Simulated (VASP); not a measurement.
# MoF: single point with PBE

Crystal: MoF.

```
Mo F
1.0
    -2.44300    0.00000   -2.44300
    -2.44300   -4.88599    2.44300
    -2.44300    4.88599    2.44300
Mo F
4 4
Cartesian
  -4.8860 2.4430 2.4430
  -2.4430 0.0000 -2.4430
  -2.4430 0.0000 2.4430
  -4.8860 -2.4430 2.4430
  -3.6645 -3.6645 1.2215
  -1.2215 -1.2215 1.2215
  -3.6645 -1.2215 3.6645
  -3.6645 1.2215 1.2215
```

* Program: VASP 6.6.1
* Task: single point
* Functional: PBE
* Potentials or basis: VASP PAW PBE potentials, release 64 (Mo_sv, F)
* Cutoff: 520 eV
* k mesh: 8 × 4 × 4
* Occupations: gaussian, width 0.1 eV
* Spin: collinear spin
* Starting moments: [0.69, 0.69, 0.69, 0.69, 0.0, 0.0, 0.0, 0.0] μB
* Dipole correction: no
* Further INCAR settings: ALGO = Normal; EDIFF = 1e-06; NBANDS = 56

The pressure is 0.3 GPa. The net moment is 3.95 μB per cell, the site moments are Mo +0.92; F +0.00 μB and the valence electrons inside the program's atomic spheres are Mo 12.07; F 6.11.

Levels at points of the mesh, in eV from the Fermi level:
Spin up:
| k point | band 41 | band 42 | band 43 | band 44 | band 45 | band 46 | band 47 | band 48 |
| --- | --- | --- | --- | --- | --- | --- | --- | --- |
| (0.00, 0.00, 0.00) | -0.81 | -0.80 | -0.80 | 0.04 | 1.02 | 1.02 | 1.04 | 1.04 |
| (0.50, 0.00, 0.00) | -0.89 | -0.89 | -0.33 | -0.33 | 0.63 | 0.63 | 0.72 | 0.72 |
| (0.00, 0.50, 0.00) | -1.04 | -1.04 | -0.47 | -0.47 | 0.91 | 0.91 | 1.01 | 1.01 |
| (0.50, 0.50, 0.00) | -0.48 | -0.48 | -0.48 | -0.48 | 1.01 | 1.01 | 1.01 | 1.01 |
| (0.00, 0.50, 0.50) | -0.85 | -0.85 | -0.45 | -0.45 | 0.72 | 0.72 | 1.09 | 1.09 |
| (0.50, 0.50, 0.50) | -0.80 | -0.80 | 0.03 | 0.03 | 1.02 | 1.02 | 1.02 | 1.02 |
Spin down:
```csv
k point,band 38,band 39,band 40,band 41,band 42,band 43
"(0.00, 0.00, 0.00)",0.20,0.20,0.22,0.22,0.22,0.22
"(0.50, 0.00, 0.00)",-1.07,-0.34,-0.34,0.02,0.02,0.77
"(0.00, 0.50, 0.00)",-0.67,-0.06,-0.06,-0.05,-0.05,0.54
"(0.50, 0.50, 0.00)",-0.67,-0.67,-0.67,0.54,0.54,0.54
"(0.00, 0.50, 0.50)",-0.64,-0.33,-0.33,0.02,0.02,0.67
"(0.50, 0.50, 0.50)",-0.89,0.22,0.22,0.22,0.22,1.21
```

Wall time 6.9 min on 1 thread of Intel(R) Xeon(R) Platinum 8488C (Sapphire Rapids), with other jobs on the host, peak memory 0.49 GiB.
